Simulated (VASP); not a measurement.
# SiH2F4 in VASP: a series of runs

The runs below take SiH2F4 through single point, relaxation of the atoms, with PBE+D3(BJ).

Program: VASP 6.6.1. These are calculated values, not measurements. Logs are shortened: lines on timing, memory, paths and dates and some standing lists are left out, and cuts for length are marked.

## 1. The cell of the first run

The cell holds an amorphous packing of atoms, 21 atoms: a = 6.851 Å, b = 6.851 Å, c = 6.851 Å, α = 90.00°, β = 90.00°, γ = 90.00°.

## 2. Single point, PBE+D3(BJ)

INCAR

```
  ALGO = Normal
  EDIFF = 1E-6
  ENCUT = 520
  GGA = PE
  ISIF = 2
  ISMEAR = -1
  IVDW = 12
  LASPH = True
  LCHARG = False
  LREAL = Auto
  LWAVE = False
  NBANDS = 67
  NELM = 100
  PREC = Accurate
  SIGMA = 0.05
```

KPOINTS

```
k-points
0
Gamma
  1 1 1
```

POSCAR

```
SiH2F4
1.0
    6.8512850000      0.0000000000      0.0000000000
    0.0000000000      6.8512850000      0.0000000000
    0.0000000000      0.0000000000      6.8512850000
H Si F
6 3 12
Direct
    0.9066158891      0.2399466243      0.0211014746
    0.8809027733      0.1702484834     -0.0612814567
    0.8864457747      0.6159881980      0.7179549080
    0.8542006964      0.5459390298      0.6378869387
    0.4520329640      0.2791309177      0.1171816175
    0.5542245809      0.2365850851      0.1251570017
    0.3270578873      0.4589465351      0.6906909166
    0.7194748601      0.7573235270      0.1425911062
    0.1982663571     -0.0061181735      0.4020768630
    0.3316041535      0.6047136725      0.8692907046
    0.1988116215      0.2760811248      0.7485094337
    0.2359456172      0.5643388204      0.5076364916
    0.5395356432      0.3881104453      0.6389905823
    0.5527857076      0.6427260406      0.2511438104
    0.7909960081      0.9292926836      0.2789564850
    0.8907125835      0.6111515480      0.0967673413
    0.6424165562      0.8502588534     -0.0532583067
    0.1937485182     -0.1366360705      0.2128956533
    0.0586433170     -0.0786856218      0.5691320775
    0.4145110484     -0.0071108219      0.4823900290
    0.1393974425      0.2081447990      0.3404321284
```

Potentials or basis: VASP PAW PBE potentials, release 64 (H, Si, F).

On the command line:

```console
cat potpaw_PBE.64/H/POTCAR potpaw_PBE.64/Si/POTCAR potpaw_PBE.64/F/POTCAR > POTCAR
mpirun -np 1 vasp_gam > vasp.out
```

OUTCAR:

```text
EDIFF = 1E-6
   ENCUT = 520
   GGA = PE
   ISIF = 2
   ISMEAR = -1
   IVDW = 12
   LASPH = True
   LREAL = Auto
   NELM = 100
   PREC = Accurate
 IVDW          = 12

 ion  position               nearest neighbor table
   1  0.907  0.240  0.021-   2 0.76
   2  0.881  0.170  0.939-   1 0.76
   3  0.886  0.616  0.718-   4 0.76
   4  0.854  0.546  0.638-   3 0.76
   5  0.452  0.279  0.117-   6 0.76
   6  0.554  0.237  0.125-   5 0.76
   7  0.327  0.459  0.691-  13 1.57  12 1.58  10 1.58  11 1.58
   8  0.719  0.757  0.143-  14 1.57  16 1.57  17 1.58  15 1.58
   9  0.198  0.994  0.402-  19 1.57  18 1.57  21 1.58  20 1.58
  10  0.332  0.605  0.869-   7 1.58
  11  0.199  0.276  0.749-   7 1.58
  12  0.236  0.564  0.508-   7 1.58
  13  0.540  0.388  0.639-   7 1.57
  14  0.553  0.643  0.251-   8 1.57
  15  0.791  0.929  0.279-   8 1.58
  16  0.891  0.611  0.097-   8 1.57
  17  0.642  0.850  0.947-   8 1.58
  18  0.194  0.863  0.213-   9 1.57
  19  0.059  0.921  0.569-   9 1.57
  20  0.415  0.993  0.482-   9 1.58
  21  0.139  0.208  0.340-   9 1.58

  LATTYP: Found a simple cubic cell.
 ALAT       =     6.8512850000

  Lattice vectors:

 A1 = (   6.8512850000,   0.0000000000,   0.0000000000)
 A2 = (   0.0000000000,   6.8512850000,   0.0000000000)
 A3 = (   0.0000000000,   0.0000000000,   6.8512850000)

Analysis of symmetry for initial positions (statically):
=====================================================================
 Subroutine PRICEL returns:
 Original cell was already a primitive cell.

 Routine SETGRP: Setting up the symmetry group for a
 simple cubic supercell.

 Subroutine GETGRP returns: Found  1 space group operations
 (whereof  1 operations were pure point group operations)
 out of a pool of 48 trial point group operations.

The static configuration has the point symmetry C_1 .

Analysis of symmetry for dynamics (positions and initial velocities):
=====================================================================
 Subroutine PRICEL returns:
 Original cell was already a primitive cell.

 Routine SETGRP: Setting up the symmetry group for a
 simple cubic supercell.

 Subroutine GETGRP returns: Found  1 space group operations
 (whereof  1 operations were pure point group operations)
 out of a pool of 48 trial point group operations.

The dynamic configuration has the point symmetry C_1 .

 Subroutine INISYM returns: Found  1 space group operations
 (whereof  1 operations are pure point group operations),
 and found     1 'primitive' translations

----------------------------------------------------------------------------------------

                                     Primitive cell

  volume of cell :     321.6000

  direct lattice vectors                    reciprocal lattice vectors
     6.851285000  0.000000000  0.000000000     0.145958021  0.000000000  0.000000000
     0.000000000  6.851285000  0.000000000     0.000000000  0.145958021  0.000000000
     0.000000000  0.000000000  6.851285000     0.000000000  0.000000000  0.145958021

  length of vectors
     6.851285000  6.851285000  6.851285000     0.145958021  0.145958021  0.145958021

  position of ions in fractional coordinates (direct lattice)
     0.906615889  0.239946624  0.021101475
     0.880902773  0.170248483  0.938718543
     0.886445775  0.615988198  0.717954908
     0.854200696  0.545939030  0.637886939
     0.452032964  0.279130918  0.117181618
     0.554224581  0.236585085  0.125157002
[... 13 lines left out ...]
     0.414511048  0.992889178  0.482390029
     0.139397442  0.208144799  0.340432128

  ion indices of the primitive-cell ions
   primitive index   ion index
                 1           1
                 2           2
                 3           3
                 4           4
                 5           5
                 6           6
[... 13 lines left out ...]
                20          20
                21          21

----------------------------------------------------------------------------------------

 KPOINTS: k-points

Automatic generation of k-mesh.
[... 45 lines left out ...]
   TEBEG  =    0.0;   TEEND  =   0.0 temperature during run
   PSTRESS=    0.0 pullay stress
   NELECT =     102.0000    total number of electrons
   NUPDOWN=      -1.0000    fix difference up-down
   EMIN   =  10.00;   EMAX   =-10.00  energy-range for DOS
   EFERMI =   0.00;   METHOD = LEGACY
   ISMEAR =    -1;   SIGMA  =   0.05  broadening in eV -4-tet -1-fermi 0-gaus
   EFERMI_NEDOS =   21; number of points for ismear=-14 and -15
   IALGO  =     38    algorithm
   IMIX   =      4    mixing-type and parameters
     AMIX     =   0.40;   BMIX     =  1.00
     AMIX_MAG =   1.60;   BMIX_MAG =  1.00
  volume/ion in A,a.u.               =      15.31       103.35
  Fermi-wavevector in a.u.,A,eV,Ry     =   1.116442  2.109770 16.958885  1.246443
  Thomas-Fermi vector in A             =   2.253056
   LORBIT       =      0    0 simple, 1 ext, 2 COOP (PROOUT), +10 PAW based schemes
   GGA     = PE    functional components
   LHFCALC =     F    Hartree Fock is set to
   AEXX    =    0.0000 exact exchange contribution
   IVDW    =    12    specifies the selected vdW correction
   LEPSILON=     F    determine dielectric tensor
   LRPA    =     F    only Hartree local field effects (RPA)
 non-spin polarized calculation
  energy-cutoff  :      520.00
  volume of cell :      321.60
 maximum number of plane-waves:      4355
 NGX is ok and might be reduce to    50
   NGX = 25   NGY = 25   NGZ = 25

 number of electron     102.0000013 magnetization

 Free energy of the ion-electron system (eV)
  ---------------------------------------------------
  ext. energy  EPLUGINS =         0.00000000
  ---------------------------------------------------
  free energy    TOTEN  =      -104.54896294 eV

  energy without entropy =     -104.54896294  energy(sigma->0) =     -104.54896294

 E-fermi :  -3.9686     XC(G=0):  -7.0260

 val. band max:       -5.1987644817   @ k =   0.0000   0.0000   0.0000
 cond. band min:       2.7972867956   @ k =   0.0000   0.0000   0.0000
 fundamental gap:      7.9960512774
 Fermi energy:        -3.9685898893

 k-point     1 :       0.0000    0.0000    0.0000
  band No.  band energies     occupation
      1     -27.1281      2.00000
      2     -27.0422      2.00000
      3     -26.8937      2.00000
      4     -26.2051      2.00000
      5     -26.1891      2.00000
      6     -26.1519      2.00000
[... 55 lines left out ...]
     62       6.7696      0.00000
     63       7.0164      0.00000
 [bands above 63 left out]

------------------------ aborting loop because EDIFF is reached ----------------------------------------

 Edisp (eV)   -0.98184

 E8    (eV) :    -0.2741

  FORCE on cell =-STRESS in cart. coord.  units (eV):
  Direction    XX          YY          ZZ          XY          YZ          ZX
  --------------------------------------------------------------------------------------
  -------------------------------------------------------------------------------------
  Total       2.78270     2.21758     0.93555     0.75577     0.19573     0.02824
  in kB      13.86313    11.04773     4.66082     3.76517     0.97512     0.14070
  external pressure =        9.86 kB  Pullay stress =        0.00 kB

 VOLUME and BASIS-vectors are now :
 -----------------------------------------------------------------------------
  energy-cutoff  :      520.00
  volume of cell :      321.60
      direct lattice vectors                 reciprocal lattice vectors
     6.851285000  0.000000000  0.000000000     0.145958021  0.000000000  0.000000000
     0.000000000  6.851285000  0.000000000     0.000000000  0.145958021  0.000000000
     0.000000000  0.000000000  6.851285000     0.000000000  0.000000000  0.145958021

 POSITION                                       TOTAL-FORCE (eV/Angst)
 -----------------------------------------------------------------------------------
      6.21148      1.64394      0.14457        -0.083117     -0.230867     -0.249730
      6.03532      1.16642      6.43143         0.066606      0.221780      0.226585
      6.07329      4.22031      4.91891        -0.103025     -0.215795     -0.301947
      5.85237      3.74038      4.37035         0.110036      0.209318      0.281320
      3.09701      1.91241      0.80284         0.272376     -0.118285      0.045514
      3.79715      1.62091      0.85749        -0.300025      0.104833     -0.046416
[... 13 lines left out ...]
      2.83993      6.80257      3.30499         0.190294      0.059643      0.083458
      0.95505      1.42606      2.33240        -0.051380      0.197719     -0.055278
 -----------------------------------------------------------------------------------
    total drift:                                0.000524      0.003291     -0.007302

  FREE ENERGIE OF THE ION-ELECTRON SYSTEM (eV)
  ---------------------------------------------------
  free  energy   TOTEN  =      -105.5307999750 eV

  energy  without entropy=     -105.5307999750  energy(sigma->0) =     -105.53079998
```

It took 32 s on 1 thread of Intel Xeon Platinum 8488C (Sapphire Rapids), shared host; peak memory 0.37 GiB.

Results:

```yaml
Free_energy: -105.5308 eV
Pressure: 1.0 GPa
Largest_force: 0.385 eV/Å
Band_gap_on_the_k_mesh: 8.00 eV
Dispersion_energy_per_atom: -0.047 eV
```

Forces in eV/Å, atoms in the order of the input:
```
H   -0.083 -0.231 -0.250
H    0.067  0.222  0.227
H   -0.103 -0.216 -0.302
H    0.110  0.209  0.281
H    0.272 -0.118  0.046
H   -0.300  0.105 -0.046
Si  -0.125  0.079  0.168
Si  -0.070  0.159  0.001
Si   0.076  0.020  0.008
F    0.008 -0.012 -0.014
F    0.002 -0.075  0.010
F   -0.009  0.082 -0.088
F    0.194 -0.066 -0.006
F   -0.155 -0.136  0.107
F    0.045  0.058  0.050
F    0.213 -0.170 -0.048
F   -0.038  0.062 -0.165
F   -0.070 -0.134 -0.166
F   -0.172 -0.096  0.160
F    0.190  0.060  0.083
F   -0.051  0.198 -0.055
```

Caveat: the k points lie up to 0.92 Å⁻¹ apart.

## 3. Relaxation of the atoms, PBE+D3(BJ)

INCAR

```
  PREC = Accurate
  ENCUT = 520
  EDIFF = 1E-6
  ISMEAR = -1
  SIGMA = 0.05
  LREAL = Auto
  LASPH = True
  NELM = 100
  ALGO = Normal
  ISIF = 2
  LWAVE = False
  LCHARG = False
  GGA = PE
  IVDW = 12
  IBRION = 2
  NSW = 35
  EDIFFG = -0.3
```

KPOINTS

```
regular mesh
0
Gamma
  1 1 1
```

POSCAR

```
SiH2F4
1.0
    6.8512850000      0.0000000000      0.0000000000
    0.0000000000      6.8512850000      0.0000000000
    0.0000000000      0.0000000000      6.8512850000
H Si F
6 3 12
Direct
    0.9659260000      0.3136017000      0.1148576000
    0.9496609000      0.2214448000      0.0617605000
    0.8924669000      0.5776394000      0.7607393000
    0.8586764000      0.5317408000      0.6694799000
    0.4978529000      0.3261773000      0.1608252000
    0.5892711000      0.2863015000      0.2011907000
    0.2652489000      0.4250649000      0.6368205000
    0.7118744000      0.7480885000      0.1530963000
    0.2257719000      0.0055406000      0.3635617000
    0.3384712000      0.6098584000      0.7540453000
    0.1539880000      0.2822929000      0.7799601000
    0.1221902000      0.4923351000      0.4687111000
    0.4463459000      0.3157734000      0.5445653000
    0.5405911000      0.7297401000      0.3066448000
    0.8661144000      0.9025256000      0.2280031000
    0.8145481000      0.5430134000      0.1275207000
    0.6262442000      0.8170750000     -0.0497832000
    0.1982577000     -0.1424105000      0.1886182000
    0.0855424000     -0.0535405000      0.5370464000
    0.4447586000     -0.0009232000      0.4360518000
    0.1745288000      0.2190365000      0.2925305000
```

Potentials or basis: VASP PAW PBE potentials, release 64 (H, Si, F).

On the command line:

```console
cat potpaw_PBE.64/H/POTCAR potpaw_PBE.64/Si/POTCAR potpaw_PBE.64/F/POTCAR > POTCAR
mpirun -np 1 vasp_gam > vasp.out
```

It took 9.1 min on 1 thread of Intel Xeon Platinum 8488C (Sapphire Rapids), shared host; peak memory 0.39 GiB.

Results (log left out):

- Free energy: -105.1988 eV
- Energy gained by relaxing: 70.4 meV/atom
- Ionic steps: 26
- Pressure after relaxing: 1.4 GPa
- Largest force after relaxing: 0.292 eV/Å
- Band gap on the k mesh: 7.62 eV
- Dispersion energy per atom: -0.047 eV

Forces in eV/Å, atoms in the order of the input:
```
H   -0.067 -0.163 -0.118
H   -0.014  0.061 -0.008
H   -0.075 -0.066 -0.180
H   -0.007  0.062  0.072
H    0.154 -0.110  0.007
H   -0.127 -0.003 -0.130
Si   0.173  0.017 -0.101
Si   0.010 -0.219  0.165
Si   0.065  0.053 -0.081
F   -0.098 -0.081 -0.048
F   -0.006 -0.058 -0.099
F    0.155 -0.075  0.119
F   -0.106  0.080  0.184
F   -0.105 -0.084  0.123
F    0.090  0.250  0.067
F    0.237  0.009 -0.089
F    0.051  0.204 -0.203
F   -0.091  0.093  0.095
F   -0.109 -0.012  0.159
F    0.010 -0.102  0.049
F   -0.140  0.145  0.017
```

Stress tensor (GPa, compression positive):
```
 1.34 -0.06 -0.23
-0.06  2.05  0.16
-0.23  0.16  0.73
```

Step by step:
```tsv
step	energy change (eV)	largest force (eV/Å)	pressure (GPa)
1	0.0000	1.7469	3.25
2	-0.2687	1.5327	4.54
3	-0.2693	1.6079	4.61
4	-0.4560	0.8359	4.27
5	-0.5480	1.9163	3.87
6	-0.6792	0.8550	2.87
7	-0.7186	0.7876	1.99
8	-0.7892	0.6998	1.62
9	-0.8329	0.9779	1.01
10	-0.8917	0.9578	1.06
11	-1.0266	0.9029	1.23
12	-1.1174	1.7791	1.58
13	-1.1819	1.2300	1.58
14	-1.2589	0.6169	1.63
15	-1.2776	0.5694	1.57
16	-1.3063	0.8618	1.43
17	-1.3309	0.6309	1.41
18	-1.3790	0.4878	1.32
19	-1.3605	1.4411	1.14
20	-1.3899	0.6799	1.25
21	-1.4103	0.5202	1.26
22	-1.4306	0.4625	1.28
23	-1.4410	0.3500	1.30
24	-1.4461	0.4242	1.34
25	-1.4562	0.3564	1.35
26	-1.4789	0.2920	1.37
```

Final structure:
```xyz
21
Lattice="6.8513 0.0000 0.0000 0.0000 6.8513 0.0000 0.0000 0.0000 6.8513" Properties=species:S:1:pos:R:3 pbc="T T T"
H     6.4521    1.8869    0.5231
H     6.2793    1.2924    0.1000
H     5.9585    3.9980    5.2590
H     5.7000    3.6914    4.6206
H     3.3768    2.1417    0.9978
H     4.0388    1.8955    1.2626
Si    1.9037    3.1756    4.4679
Si    4.8670    5.1353    1.0121
Si    1.5981    6.7117    2.5535
F     2.1539    4.3550    5.4901
F     1.1571    1.9923    5.2022
F     1.0431    3.7178    3.2520
F     3.2961    2.6294    3.9390
F     3.8035    4.4533    1.9510
F     5.5179    6.3596    1.7569
F     5.9764    4.0575    0.7068
F     4.1844    5.6335    6.5402
F     1.5420    5.7762    1.2788
F     0.5569    6.3099    3.6618
F     3.0459    6.6897    3.1909
F     1.3254    1.3433    2.0882
```

Levels at points of the mesh, in eV from the valence-band top:
| k point | band 47 | band 48 | band 49 | band 50 | band 51 | band 52 | band 53 | band 54 | band 55 | band 56 |
| --- | --- | --- | --- | --- | --- | --- | --- | --- | --- | --- |
| (0.00, 0.00, 0.00) | -0.91 | -0.85 | -0.75 | -0.55 | 0.00 | 7.62 | 9.27 | 9.66 | 9.87 | 10.25 |

Caveat: the k points lie up to 0.92 Å⁻¹ apart; the relaxation stopped at a loose force limit of 0.3 eV/Å, so its end isn't a converged minimum.

## 4. Single point, PBE+D3(BJ)

INCAR

```
  ALGO = Normal
  EDIFF = 1E-6
  ENCUT = 910
  GGA = PE
  GGA_COMPAT = False
  ISIF = 2
  ISMEAR = -1
  IVDW = 12
  LASPH = True
  LCHARG = False
  LREAL = Auto
  LWAVE = False
  NBANDS = 67
  NELM = 120
  PREC = Accurate
  SIGMA = 0.05
```

KPOINTS

```
k-points
0
Gamma
  1 1 1
```

POSCAR

```
SiH2F4
1.0
    6.8512850000      0.0000000000      0.0000000000
    0.0000000000      6.8512850000      0.0000000000
    0.0000000000      0.0000000000      6.8512850000
H Si F
6 3 12
Direct
    0.9066158891      0.2399466243      0.0211014746
    0.8809027733      0.1702484834     -0.0612814567
    0.8864457747      0.6159881980      0.7179549080
    0.8542006964      0.5459390298      0.6378869387
    0.4520329640      0.2791309177      0.1171816175
    0.5542245809      0.2365850851      0.1251570017
    0.3270578873      0.4589465351      0.6906909166
    0.7194748601      0.7573235270      0.1425911062
    0.1982663571     -0.0061181735      0.4020768630
    0.3316041535      0.6047136725      0.8692907046
    0.1988116215      0.2760811248      0.7485094337
    0.2359456172      0.5643388204      0.5076364916
    0.5395356432      0.3881104453      0.6389905823
    0.5527857076      0.6427260406      0.2511438104
    0.7909960081      0.9292926836      0.2789564850
    0.8907125835      0.6111515480      0.0967673413
    0.6424165562      0.8502588534     -0.0532583067
    0.1937485182     -0.1366360705      0.2128956533
    0.0586433170     -0.0786856218      0.5691320775
    0.4145110484     -0.0071108219      0.4823900290
    0.1393974425      0.2081447990      0.3404321284
```

Potentials or basis: VASP PAW PBE potentials, release 64 (H_h, Si, F_h).

On the command line:

```console
cat potpaw_PBE.64/H_h/POTCAR potpaw_PBE.64/Si/POTCAR potpaw_PBE.64/F_h/POTCAR > POTCAR
mpirun -np 1 vasp_gam > vasp.out
```

Run time: 2.1 min. Hardware: 1 thread of Intel Xeon Platinum 8259CL at 2.50GHz (Skylake/Cascade Lake), shared host; peak memory 0.63 GiB.

It converged, with:

- Free energy: -106.2119 eV
- Pressure: 0.2 GPa
- Largest force: 0.378 eV/Å
- Band gap on the k mesh: 8.05 eV
- Dispersion energy per atom: -0.047 eV

Forces in eV/Å, atoms in the order of the input:
```
H   -0.081 -0.226 -0.246
H    0.064  0.217  0.221
H   -0.102 -0.212 -0.296
H    0.108  0.207  0.274
H    0.265 -0.116  0.044
H   -0.294  0.102 -0.046
Si  -0.125  0.074  0.168
Si  -0.072  0.159  0.005
Si   0.097  0.028  0.001
F   -0.008 -0.116 -0.143
F    0.091  0.045 -0.027
F    0.048  0.000  0.031
F    0.050 -0.016  0.031
F   -0.025 -0.049  0.024
F   -0.009 -0.060 -0.045
F    0.084 -0.059 -0.005
F    0.020 -0.001 -0.037
F   -0.067 -0.047 -0.023
F   -0.077 -0.042  0.041
F    0.036  0.061  0.037
F   -0.005  0.050 -0.009
```

Stress tensor (GPa, compression positive):
```
 0.62  0.38  0.03
 0.38  0.32  0.11
 0.03  0.11 -0.33
```

Levels at points of the mesh, in eV from the valence-band top:
```tsv
k point	band 47	band 48	band 49	band 50	band 51	band 52	band 53	band 54	band 55	band 56
(0.00, 0.00, 0.00)	-0.59	-0.57	-0.54	-0.23	0.00	8.05	9.57	9.99	10.15	10.49
```

Caveat: the k points lie up to 0.92 Å⁻¹ apart; the cutoff is under 1.25 times the usual one of these potentials, so pressure, stress and relaxed cells hold a basis-set (Pulay) error.

## 5. Overview

| task | potentials or basis | cell | cutoff (eV) | second run | gap on the mesh (eV) | pressure (GPa) | largest force (eV/Å) |
| --- | --- | --- | --- | --- | --- | --- | --- |
| single point | VASP PAW PBE potentials, release 64 (H, Si, F) | as given | 520 | - | 8.00 | 1.0 | 0.39 |
| relaxation of the atoms | VASP PAW PBE potentials, release 64 (H, Si, F) | atoms relaxed | 520 | - | 7.62 | 1.4 | 0.29 |
| single point | VASP PAW PBE potentials, release 64 (H_h, Si, F_h) | as given | 910 | hard_potentials | 8.05 | 0.2 | 0.38 |

Alike in all rows: level PBE+D3(BJ); no spin polarisation; k mesh 1 × 1 × 1; smearing fermi-dirac 0.05 eV.

Caveats: all runs use coarse meshes; the relaxation stopped at a loose force limit of 0.3 eV/Å, so its end isn't a converged minimum (some runs); the cutoff is under 1.25 times the usual one of these potentials, so pressure, stress and relaxed cells hold a basis-set (Pulay) error (some runs).

Total energies depend on the potentials used, so only differences within one code and one set of settings carry meaning.
